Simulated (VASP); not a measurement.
Runs of VASP 6.6.1 on Li. The structure is that of space group P6_3/mmc (No. 194), or close to it. The cells are those of the table. This isn't the form of Li at room conditions, which is bcc.

| cell | gap on the mesh (eV) | pressure (GPa) |
| --- | --- | --- |
| a = 3.142, b = 3.142, c = 5.093 Å, angles 90.0, 90.0, 120.0°, 2 atoms | none | -1.0 |
| a = 3.132, b = 3.132, c = 5.093 Å, angles 90.0, 90.0, 120.0°, 2 atoms | none | -0.9 |
| a = 3.080, b = 3.080, c = 5.093 Å, angles 90.0, 90.0, 120.0°, 2 atoms | none | -0.6 |
| a = 3.101, b = 3.101, c = 5.093 Å, angles 90.0, 90.0, 120.0°, 2 atoms | none | (a) |
| a = 3.090, b = 3.090, c = 5.093 Å, angles 90.0, 90.0, 120.0°, 2 atoms | none | -0.6 |

Alike in all rows: task single point; level PBEsol; potentials or basis VASP PAW PBE potentials, release 64 (Li_sv); no spin polarisation; k mesh 13 × 13 × 7; cutoff (eV) 750; smearing methfessel-paxton 0.2 eV.

**Question.** Fill in the values left out.

**Answer.** (a) -0.7.

Caveats: the PAW data sets were made with another functional, which shifts forces and pressure a little.

A gap of «none» marks levels without a gap at the run's occupations.

Cost: 5 timed runs behind this (PBEsol single point; inputs of 2 atoms) took 24 to 80 s of wall time each (median 36 s), on one MPI rank of Intel Xeon (Emerald Rapids) or Intel Xeon 8481C. Launch command: `mpirun -np 1 vasp_std > vasp.out`. The hosts were shared with other jobs.
